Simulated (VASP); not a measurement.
# Si (Fd-3m) in VASP: further runs

Runs on Si. Level: PBE. Tasks: single point.

Everything below comes from runs of VASP 6.6.1. Logs are shortened: lines on timing, memory, paths and dates and some standing lists are left out, and cuts for length are marked.

### 1 The cell of the first run

Symmetry: Fd-3m, No. 227, cubic system. The conventional cell has a = 5.377 Å, b = 5.377 Å, c = 5.377 Å, α = 90.00°, β = 90.00°, γ = 90.00°. Si (site symmetry -43m) has 4 Si at 2.33 Å within 3.1 Å.

### 2 Single point, PBE (19.43 Å³/atom)

File INCAR:

```
SYSTEM = Si
PREC = Accurate
ENCUT = 520
EDIFF = 1E-7
ISMEAR = -1
SIGMA = 0.05
LREAL = .False.
LASPH = .True.
NELM = 100
ALGO = Normal
ISIF = 2
LWAVE = .False.
LCHARG = .False.
GGA = PE
NBANDS = 11
```

File KPOINTS:

```
regular mesh
0
Gamma
  13 13 13
  0 0 0
```

File POSCAR:

```
Si
1.0
    0.0000000000      2.6885525007      2.6885525007
    2.6885525007      0.0000000000      2.6885525007
    2.6885525007      2.6885525007      0.0000000000
Si
2
Direct
    0.0000000000      0.0000000000      0.0000000000
    0.2500000000      0.2500000000      0.2500000000
```

Potentials or basis: VASP PAW PBE potentials, release 64 (Si).

Run with:

```sh
$ cat potpaw_PBE.64/Si/POTCAR > POTCAR
$ mpirun -np 1 vasp_std > vasp.out
```

OUTCAR:

```text
SYSTEM = Si
   PREC = Accurate
   ENCUT = 520
   EDIFF = 1E-7
   ISMEAR = -1
   LREAL = .False.
   LASPH = .True.
   NELM = 100
   ISIF = 2
   GGA = PE

 ion  position               nearest neighbor table
   1  0.000  0.000  0.000-   2 2.33   2 2.33   2 2.33   2 2.33
   2  0.250  0.250  0.250-   1 2.33   1 2.33   1 2.33   1 2.33

  LATTYP: Found a face centered cubic cell.
 ALAT       =     5.3771050014

  Lattice vectors:

 A1 = (   0.0000000000,   2.6885525007,   2.6885525007)
 A2 = (   2.6885525007,   0.0000000000,   2.6885525007)
 A3 = (   2.6885525007,   2.6885525007,   0.0000000000)

Analysis of symmetry for initial positions (statically):
=====================================================================
 Subroutine PRICEL returns:
 Original cell was already a primitive cell.

 Routine SETGRP: Setting up the symmetry group for a
 face centered cubic supercell.

 Subroutine GETGRP returns: Found 48 space group operations
 (whereof 24 operations were pure point group operations)
 out of a pool of 48 trial point group operations.

The static configuration has the point symmetry T_d .
 The point group associated with its full space group is O_h .

Analysis of symmetry for dynamics (positions and initial velocities):
=====================================================================
 Subroutine PRICEL returns:
 Original cell was already a primitive cell.

 Routine SETGRP: Setting up the symmetry group for a
 face centered cubic supercell.

 Subroutine GETGRP returns: Found 48 space group operations
 (whereof 24 operations were pure point group operations)
 out of a pool of 48 trial point group operations.

The dynamic configuration has the point symmetry T_d .
 The point group associated with its full space group is O_h .

 Subroutine INISYM returns: Found 48 space group operations
 (whereof 24 operations are pure point group operations),
 and found     1 'primitive' translations

----------------------------------------------------------------------------------------

                                     Primitive cell

  volume of cell :      38.8674

  direct lattice vectors                    reciprocal lattice vectors
     0.000000000  2.688552501  2.688552501    -0.185973679  0.185973679  0.185973679
     2.688552501  0.000000000  2.688552501     0.185973679 -0.185973679  0.185973679
     2.688552501  2.688552501  0.000000000     0.185973679  0.185973679 -0.185973679

[... 89 lines left out ...]
   ISIF   =      2    stress and relaxation
   ISYM   =      2    0-nonsym 1-usesym 2-fastsym
   POTIM  = 0.5000    time-step for ionic-motion
   TEBEG  =    0.0;   TEEND  =   0.0 temperature during run
   PSTRESS=    0.0 pullay stress
   NELECT =       8.0000    total number of electrons
   NUPDOWN=      -1.0000    fix difference up-down
   EMIN   =  10.00;   EMAX   =-10.00  energy-range for DOS
   EFERMI =   0.00;   METHOD = LEGACY
   ISMEAR =    -1;   SIGMA  =   0.05  broadening in eV -4-tet -1-fermi 0-gaus
   EFERMI_NEDOS =   21; number of points for ismear=-14 and -15
   IALGO  =     38    algorithm
   IMIX   =      4    mixing-type and parameters
     AMIX     =   0.40;   BMIX     =  1.00
     AMIX_MAG =   1.60;   BMIX_MAG =  1.00
  volume/ion in A,a.u.               =      19.43       131.15
  Fermi-wavevector in a.u.,A,eV,Ry     =   0.966592  1.826593 12.711911  0.934299
  Thomas-Fermi vector in A             =   2.096406
   LORBIT       =      0    0 simple, 1 ext, 2 COOP (PROOUT), +10 PAW based schemes
   GGA     = PE    functional components
   LHFCALC =     F    Hartree Fock is set to
   AEXX    =    0.0000 exact exchange contribution
   IVDW    =     0    specifies the selected vdW correction
   LEPSILON=     F    determine dielectric tensor
   LRPA    =     F    only Hartree local field effects (RPA)
 non-spin polarized calculation
  energy-cutoff  :      520.00
  volume of cell :       38.87
 maximum number of plane-waves:      1059
   NGX = 15   NGY = 15   NGZ = 15

 number of electron       8.0000001 magnetization

 Free energy of the ion-electron system (eV)
  ---------------------------------------------------
  ext. energy  EPLUGINS =         0.00000000
  ---------------------------------------------------
  free energy    TOTEN  =       -10.81954039 eV

  energy without entropy =      -10.81951609  energy(sigma->0) =      -10.81952824

 E-fermi :   6.3850     XC(G=0):  -9.5261

 val. band max:        6.1308470192   @ k =   0.0000   0.0000   0.0000
 cond. band min:       6.6794538881   @ k =   0.3846   0.3846   0.0000
 fundamental gap:      0.5486068689
 Fermi energy:         6.3850225100

 k-point     1 :       0.0000    0.0000    0.0000
  band No.  band energies     occupation
      1      -6.0339      2.00000
      2       6.1308      1.98768
      3       6.1308      1.98768
      4       6.1308      1.98768
      5       8.7082      0.00000
      6       8.7082      0.00000
      7       8.7082      0.00000
      8       9.8517      0.00000
      9      13.8653      0.00000
     10      13.8653      0.00000
     11      14.2106      0.00000
[... 309 lines left out ...]
 k-point    24 :       0.4615    0.1538    0.0000
  band No.  band energies     occupation
      1      -3.7418      2.00000
      2      -0.2617      2.00000
      3       3.5886      2.00000
      4       4.3354      2.00000
      5       8.2246      0.00000
      6      10.1643      0.00000
      7      10.7273      0.00000
      8      12.2572      0.00000
      9      15.7093      0.00000
     10      16.9963      0.00000
     11      17.9324      0.00000

 [... further k-points ...]

------------------------ aborting loop because EDIFF is reached ----------------------------------------

  FORCE on cell =-STRESS in cart. coord.  units (eV):
  Direction    XX          YY          ZZ          XY          YZ          ZX
  --------------------------------------------------------------------------------------
  -------------------------------------------------------------------------------------
  Total        1.2168858      1.2168858      1.2168858     -0.0000000      0.0000000     -0.0000000
  in kB       50.1620004     50.1620004     50.1620004     -0.0000000      0.0000000     -0.0000000
  external PRESSURE =      50.1620004 kB  Pullay stress =       0.0000000 kB

 VOLUME and BASIS-vectors are now :
 -----------------------------------------------------------------------------
  energy-cutoff  :      520.00
  volume of cell :       38.87
      direct lattice vectors                 reciprocal lattice vectors
     0.000000000  2.688552501  2.688552501    -0.185973679  0.185973679  0.185973679
     2.688552501  0.000000000  2.688552501     0.185973679 -0.185973679  0.185973679
     2.688552501  2.688552501  0.000000000     0.185973679  0.185973679 -0.185973679

 POSITION                                       TOTAL-FORCE (eV/Angst)
 -----------------------------------------------------------------------------------
      0.00000      0.00000      0.00000        -0.000000     -0.000000     -0.000000
      1.34428      1.34428      1.34428         0.000000      0.000000      0.000000
 -----------------------------------------------------------------------------------
    total drift:                                0.000000      0.000000     -0.000000

  FREE ENERGIE OF THE ION-ELECTRON SYSTEM (eV)
  ---------------------------------------------------
  free  energy   TOTEN  =       -10.8195403886 eV

  energy  without entropy=      -10.8195160933  energy(sigma->0) =      -10.81952824
```

Run time: 14 s. Hardware: 1 thread of Intel Xeon Platinum 8488C (Sapphire Rapids), shared host; peak memory 0.16 GiB.

Results:

```
Free energy            : -10.8195 eV
Pressure               : 5.0 GPa
Band gap on the k mesh : 0.55 eV (least direct gap 2.58 eV)
```

Levels at points of the mesh, in eV from the valence-band top:
```
           k point  band 1  band 2  band 3  band 4  band 5  band 6  band 7  band 8
(0.00, 0.00, 0.00)  -12.16    0.00    0.00    0.00    2.58    2.58    2.58    3.72
```

Caveat: the cell stands under pressure; an odd mesh through Γ misses points on the zone boundary, where band edges can lie.

### 3 Single point, PBE (19.95 Å³/atom)

This run uses another cell than the first one, of 19.95 Å³/atom.

File INCAR:

```
SYSTEM = Si
PREC     = Accurate       ! precision mode
ENCUT    = 520            ! plane-wave cutoff, eV
EDIFF    = 1E-7           ! SCF threshold, eV
ISMEAR   = -1             ! smearing method
SIGMA    = 0.05           ! smearing width, eV
LREAL    = .False.        ! projectors in reciprocal space
LASPH    = .True.         ! aspherical terms in the spheres
NELM     = 80             ! most SCF steps
ALGO     = Normal         ! electronic algorithm
ISIF     = 2              ! what is computed and relaxed
LWAVE    = .False.        ! write WAVECAR
LCHARG   = .True.         ! write CHGCAR
GGA      = PE             ! functional
LELF     = .True.         ! ELF
LVHAR    = .True.       
NBANDS   = 11             ! bands
```

File KPOINTS:

```
Automatic mesh
0
Gamma
  13 13 13
  0 0 0
```

File POSCAR:

```
Si
1.0
    0.0000000000      2.7119323916      2.7119323916
    2.7119323916      0.0000000000      2.7119323916
    2.7119323916      2.7119323916      0.0000000000
Si
2
Direct
    0.0000000000      0.0000000000      0.0000000000
    0.2500000000      0.2500000000      0.2500000000
```

Potentials or basis: VASP PAW PBE potentials, release 64 (Si).

Run with:

```sh
$ cat potpaw_PBE.64/Si/POTCAR > POTCAR
$ mpirun -np 1 vasp_std > vasp.out
```

It took 20 s on 1 thread of Intel Xeon Platinum 8488C (Sapphire Rapids), shared host; peak memory 0.17 GiB.

It converged, with:

| Property | Result |
| --- | --- |
| Free energy | -10.8428 eV |
| Pressure | 2.3 GPa |
| Band gap on the k mesh | 0.59 eV (least direct gap 2.57 eV) |

Levels at points of the mesh, in eV from the valence-band top:
```tsv
k point	band 1	band 2	band 3	band 4	band 5	band 6	band 7	band 8	band 9
(0.00, 0.00, 0.00)	-11.98	0.00	0.00	0.00	2.57	2.57	2.57	3.42	7.72
```

Caveat: an odd mesh through Γ misses points on the zone boundary, where band edges can lie.

[end of part 1 of 2]
